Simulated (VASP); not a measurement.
# Si (a cell with a defect) in VASP: notebook, part 3 of 3

VASP 6.6.1.

**4. Single point, PBEsol**

The input, INCAR:

```
  ALGO = Normal
  EDIFF = 1E-6
  ENCUT = 400
  GGA = PS
  GGA_COMPAT = False
  ISIF = 2
  ISMEAR = 0
  LASPH = True
  LCHARG = True
  LELF = True
  LREAL = False
  LVHAR = True
  LWAVE = False
  NBANDS = 48
  NELM = 120
  PREC = Accurate
  SIGMA = 0.05
```

The input, KPOINTS:

```
k-points
0
Gamma
  2 2 2
```

The input, POSCAR:

```
Si
1.0
    0.0000000000      5.4300000000      5.4300000000
    5.4300000000      0.0000000000      5.4300000000
    5.4300000000      5.4300000000      0.0000000000
Si
17
Direct
    0.0183667587     -0.0406159300      0.0042973297
    0.1340707182      0.1249084715      0.1169937385
    0.0043757827      0.0035013812      0.4892934622
    0.1317869245      0.1068397790      0.6298066298
    0.0177359116      0.5189675875      0.0043777164
    0.1008469613      0.6012825046      0.1971441989
   -0.0262081952      0.4739702578      0.5784962247
    0.1314832413      0.6321532228      0.6297521179
    0.5090931860      0.0098731123     -0.0277920810
    0.6242751381      0.1249440147      0.1169644567
    0.5030302026      0.0035366483      0.4892342541
    0.6332627072      0.1337083794      0.5999076427
    0.4590232044      0.5191279926      0.0043657459
    0.6241572744      0.6348134438      0.1170834254
    0.5028844383      0.5049207182      0.4894743094
    0.6066587477      0.6322292818      0.6297716390
    0.8369180479      0.3372495396     -0.0109703499
```

Potentials or basis: VASP PAW PBE potentials, release 64 (Si).

Launch:

```console
> cat potpaw_PBE.64/Si/POTCAR > POTCAR
> mpirun -np 1 vasp_std > vasp.out
```

OUTCAR:

```text
EDIFF = 1E-6
   ENCUT = 400
   GGA = PS
   ISIF = 2
   ISMEAR = 0
   LASPH = True
   LREAL = False
   NELM = 120
   PREC = Accurate

 ion  position               nearest neighbor table
   1  0.018  0.959  0.004-   6 2.30   4 2.35   2 2.48  17 2.48  10 2.48
   2  0.134  0.125  0.117-   3 2.33   9 2.36  17 2.40   1 2.48   5 2.48
   3  0.004  0.004  0.489-  12 2.33   4 2.33   8 2.33   2 2.33
   4  0.132  0.107  0.630-  11 2.33   3 2.33   7 2.35   1 2.35
   5  0.018  0.519  0.004-   6 2.30   8 2.35  14 2.48  17 2.48   2 2.48
   6  0.101  0.601  0.197-   1 2.30  13 2.30   5 2.30   7 2.39
   7  0.974  0.474  0.578-   4 2.35  16 2.35   8 2.35   6 2.39  17 2.57
   8  0.131  0.632  0.630-   3 2.33  15 2.33   7 2.35   5 2.35
   9  0.509  0.010  0.972-  12 2.33  10 2.35   2 2.36  14 2.36
  10  0.624  0.125  0.117-  11 2.33   9 2.35  17 2.40   1 2.48  13 2.48
  11  0.503  0.004  0.489-  12 2.33   4 2.33  16 2.33  10 2.33
  12  0.633  0.134  0.600-  11 2.33   3 2.33  15 2.33   9 2.33
  13  0.459  0.519  0.004-   6 2.30  16 2.35  14 2.48  17 2.48  10 2.48
  14  0.624  0.635  0.117-  15 2.34   9 2.36  17 2.40  13 2.48   5 2.48
  15  0.503  0.505  0.489-  12 2.33  16 2.33   8 2.33  14 2.34
[... 207 lines left out ...]
  band No.  band energies     occupation
      1      -6.2985      2.00000
      2      -3.9125      2.00000
      3      -3.6382      2.00000
      4      -3.6370      2.00000
      5      -3.4560      2.00000
      6      -2.8127      2.00000
[... 381 lines left out ...]
     45      10.1886      0.00000
     46      10.2875      0.00000
 [bands above 46 left out]

------------------------ aborting loop because EDIFF is reached ----------------------------------------

  FORCE on cell =-STRESS in cart. coord.  units (eV):
  Direction    XX          YY          ZZ          XY          YZ          ZX
  --------------------------------------------------------------------------------------
  -------------------------------------------------------------------------------------
  Total        4.8167139      4.8614061      4.8773303     -0.8449207      0.8975040      0.8592955
  in kB       24.1008274     24.3244481     24.4041266     -4.2276308      4.4907358      4.2995561
  external PRESSURE =      24.2764674 kB  Pullay stress =       0.0000000 kB

 VOLUME and BASIS-vectors are now :
 -----------------------------------------------------------------------------
  energy-cutoff  :      400.00
  volume of cell :      320.21
      direct lattice vectors                 reciprocal lattice vectors
     0.000000000  5.430000000  5.430000000    -0.092081031  0.092081031  0.092081031
     5.430000000  0.000000000  5.430000000     0.092081031 -0.092081031  0.092081031
     5.430000000  5.430000000  0.000000000     0.092081031  0.092081031 -0.092081031

 POSITION                                       TOTAL-FORCE (eV/Angst)
 -----------------------------------------------------------------------------------
      5.23279      0.12307      5.30919         0.007070     -0.014142      0.011319
      1.31353      1.36328      1.40626        -0.012584      0.012718      0.016604
      2.67588      2.68062      0.04277        -0.000988      0.012074     -0.005478
      3.99999      4.13545      1.29574         0.015239     -0.010589      0.009392
      2.84177      0.12008      2.91430        -0.016259     -0.008210      0.002402
      4.33546      1.61809      3.81256         0.010428      0.014551     -0.015638
[... 9 lines left out ...]
      6.85266      6.71382      6.72716        -0.009486      0.013729      0.005098
      7.20170      9.91490      6.37573         0.003458      0.001169     -0.000685
 -----------------------------------------------------------------------------------
    total drift:                                0.000149      0.000163     -0.000171

  FREE ENERGIE OF THE ION-ELECTRON SYSTEM (eV)
  ---------------------------------------------------
  free  energy   TOTEN  =       -93.6645968152 eV

  energy  without entropy=      -93.6542625948  energy(sigma->0) =      -93.65942970
```

OSZICAR:

```text
N       E                     dE             d eps       ncg     rms          rms(c)
DAV:   1     0.132416052162E+03    0.13242E+03   -0.22357E+04   768   0.949E+02
DAV:   2    -0.824873178943E+02   -0.21490E+03   -0.20388E+03   928   0.158E+02
DAV:   3    -0.952232763252E+02   -0.12736E+02   -0.12468E+02   984   0.347E+01
DAV:   4    -0.954833724720E+02   -0.26010E+00   -0.25911E+00   960   0.611E+00
DAV:   5    -0.954895806881E+02   -0.62082E-02   -0.62052E-02   960   0.876E-01    0.147E+01
DAV:   6    -0.941882558597E+02    0.13013E+01   -0.93515E-01   920   0.292E+00    0.878E+00
DAV:   7    -0.936621151502E+02    0.52614E+00   -0.11833E+00   888   0.317E+00    0.951E-01
DAV:   8    -0.936650814215E+02   -0.29663E-02   -0.73314E-02   952   0.991E-01    0.478E-01
DAV:   9    -0.936642644435E+02    0.81698E-03   -0.66331E-03   920   0.275E-01    0.266E-01
DAV:  10    -0.936644894902E+02   -0.22505E-03   -0.12258E-03   912   0.119E-01    0.106E-01
DAV:  11    -0.936645901602E+02   -0.10067E-03   -0.18124E-04   896   0.487E-02    0.379E-02
DAV:  12    -0.936645958878E+02   -0.57276E-05   -0.20737E-05   936   0.159E-02    0.934E-03
DAV:  13    -0.936645968152E+02   -0.92744E-06   -0.25377E-06   768   0.591E-03
   1 F= -.93664597E+02 E0= -.93659430E+02  d E =-.103342E-01
```

stdout:

```text
POSCAR found type information on POSCAR Si
 POSCAR found :  1 types and      17 ions
 scaLAPACK will be used
 -----------------------------------------------------------------------------
|                                                                             |
|                                                                             |
|     You have a (more or less) 'large supercell' and for larger cells it     |
|     might be more efficient to use real-space projection operators.         |
|     Therefore, try LREAL= Auto in the INCAR file.                           |
|     Mind: For very accurate calculation, you might also keep the            |
|     reciprocal projection scheme (i.e. LREAL=.FALSE.).                      |
|                                                                             |
 -----------------------------------------------------------------------------

 -----------------------------------------------------------------------------
|                                                                             |
|                                                                             |
|     You enforced a specific xc type in the INCAR file but a different       |
|     I HOPE YOU KNOW WHAT YOU ARE DOING!                                     |
|                                                                             |
 -----------------------------------------------------------------------------

 LDA part: xc-table for (Slater+PW92), standard interpolation
 POSCAR, INCAR and KPOINTS ok, starting setup
 FFT: planning ... GRIDC
 FFT: planning ... GRID_SOFT
 FFT: planning ... GRID
 WAVECAR not read
 entering main loop
```

It took 78 s on 1 thread of Intel Xeon 8481C, shared host; peak memory 0.34 GiB.

Results:

- Free energy: -93.6646 eV
- Pressure: 2.4 GPa
- Largest force: 0.025 eV/Å
- Band gap on the k mesh: zero (bands 34 and 35 overlap by 0.10 eV)

Forces in eV/Å, atoms in the order of the input:
```
Si   0.007 -0.014  0.011
Si  -0.013  0.013  0.017
Si  -0.001  0.012 -0.005
Si   0.015 -0.011  0.009
Si  -0.016 -0.008  0.002
Si   0.010  0.015 -0.016
Si   0.006  0.000  0.002
Si  -0.008 -0.005 -0.013
Si   0.010  0.013 -0.014
Si  -0.014 -0.017 -0.012
Si   0.000  0.005 -0.013
Si   0.002 -0.007  0.010
Si  -0.018  0.000  0.007
Si   0.015 -0.011  0.012
Si   0.010  0.000 -0.002
Si  -0.009  0.014  0.005
Si   0.003  0.001 -0.001
```

Levels at points of the mesh, in eV from the Fermi level:
```tsv
k point	band 30	band 31	band 32	band 33	band 34	band 35	band 36	band 37	band 38	band 39
(0.00, 0.00, 0.00)	-1.39	-1.11	-0.67	-0.66	-0.44	-0.08	-0.08	0.23	0.23	0.78
(0.50, 0.00, 0.00)	-1.39	-1.32	-1.30	-0.82	-0.17	0.19	0.68	0.89	1.01	1.31
(0.00, 0.50, 0.00)	-1.39	-1.33	-1.30	-0.82	-0.16	0.19	0.68	0.89	1.01	1.31
(0.00, 0.00, 0.50)	-1.31	-1.31	-1.24	-1.24	-0.28	0.34	0.35	1.16	1.16	1.21
(0.50, 0.50, 0.50)	-1.39	-1.32	-1.30	-0.82	-0.17	0.19	0.68	0.90	1.01	1.31
(0.50, 0.50, 0.00)	-1.90	-1.83	-1.65	-0.77	0.01	0.38	1.27	1.45	1.56	1.90
(0.00, 0.50, 0.50)	-1.90	-1.83	-1.65	-0.77	0.01	0.38	1.27	1.46	1.56	1.90
(0.50, 0.00, 0.50)	-1.90	-1.83	-1.65	-0.77	0.01	0.38	1.27	1.46	1.56	1.90
```

Caveat: the k points lie up to 0.50 Å⁻¹ apart; the PAW data sets were made with another functional, which shifts forces and pressure a little.

**5. Single point, PBEsol**

The input, INCAR:

```
SYSTEM = Si
PREC = Accurate
ENCUT = 400
EDIFF = 1E-6
ISMEAR = 0
SIGMA = 0.05
LREAL = .FALSE.
LASPH = .TRUE.
NELM = 120
ALGO = Normal
ISIF = 2
LWAVE = .FALSE.
LCHARG = .FALSE.
GGA = PS
NBANDS = 48
GGA_COMPAT = .FALSE.
```

The input, KPOINTS:

```
regular mesh
0
G
  2 2 2
  0 0 0
```

POSCAR is that of step 4.

Launch:

```console
> cat potpaw_PBE.64/Si/POTCAR > POTCAR
> mpirun -np 1 vasp_std > vasp.out
```

It took 86 s on 1 thread of Intel Xeon 8481C, shared host; peak memory 0.34 GiB.

The run converged. Its results:

| Quantity | Value |
| --- | --- |
| Free energy | -93.6646 eV |
| Pressure | 2.4 GPa |
| Largest force | 0.025 eV/Å |
| Band gap on the k mesh | zero (bands 34 and 35 overlap by 0.10 eV) |

Forces on the atoms (eV/Å):
```
Si   0.007 -0.014  0.011
Si  -0.013  0.013  0.017
Si  -0.001  0.012 -0.005
Si   0.015 -0.011  0.009
Si  -0.016 -0.008  0.002
Si   0.010  0.015 -0.016
Si   0.006  0.000  0.002
Si  -0.008 -0.005 -0.013
Si   0.010  0.013 -0.014
Si  -0.014 -0.017 -0.012
Si   0.000  0.005 -0.013
Si   0.002 -0.007  0.010
Si  -0.018  0.000  0.007
Si   0.015 -0.011  0.012
Si   0.010  0.000 -0.002
Si  -0.009  0.014  0.005
Si   0.003  0.001 -0.001
```

Stress tensor (GPa, compression positive):
```
 2.41 -0.42  0.43
-0.42  2.43  0.45
 0.43  0.45  2.44
```

Levels at points of the mesh, in eV from the Fermi level:
| k point | band 31 | band 32 | band 33 | band 34 | band 35 | band 36 | band 37 | band 38 |
| --- | --- | --- | --- | --- | --- | --- | --- | --- |
| (0.00, 0.00, 0.00) | -1.11 | -0.67 | -0.66 | -0.44 | -0.08 | -0.08 | 0.23 | 0.23 |
| (0.50, 0.00, 0.00) | -1.32 | -1.30 | -0.82 | -0.17 | 0.19 | 0.68 | 0.89 | 1.01 |
| (0.00, 0.50, 0.00) | -1.33 | -1.30 | -0.82 | -0.16 | 0.19 | 0.68 | 0.89 | 1.01 |
| (0.00, 0.00, 0.50) | -1.31 | -1.24 | -1.24 | -0.28 | 0.34 | 0.35 | 1.16 | 1.16 |
| (0.50, 0.50, 0.50) | -1.32 | -1.30 | -0.82 | -0.17 | 0.19 | 0.68 | 0.90 | 1.01 |
| (0.50, 0.50, 0.00) | -1.83 | -1.65 | -0.77 | 0.01 | 0.38 | 1.27 | 1.45 | 1.56 |
| (0.00, 0.50, 0.50) | -1.83 | -1.65 | -0.77 | 0.01 | 0.38 | 1.27 | 1.46 | 1.56 |
| (0.50, 0.00, 0.50) | -1.83 | -1.65 | -0.77 | 0.01 | 0.38 | 1.27 | 1.46 | 1.56 |

Caveat: the k points lie up to 0.50 Å⁻¹ apart; the PAW data sets were made with another functional, which shifts forces and pressure a little.

**6. Overview**

```tsv
cell	gap on the mesh (eV)	pressure (GPa)	largest force (eV/Å)
as given, atomic positions A	none	3.0	0.39
as given, atomic positions B	0.02	2.7	0.16
as given, atomic positions C	none	2.4	0.03
```

Alike in all rows: task single point; level PBEsol; potentials or basis VASP PAW PBE potentials, release 64 (Si); no spin polarisation; k mesh 2 × 2 × 2; cutoff (eV) 400; smearing gaussian 0.05 eV.

Caveats: all runs use coarse meshes; the PAW data sets were made with another functional, which shifts forces and pressure a little.

Total energies depend on the potentials used, so only differences within one code and one set of settings carry meaning.
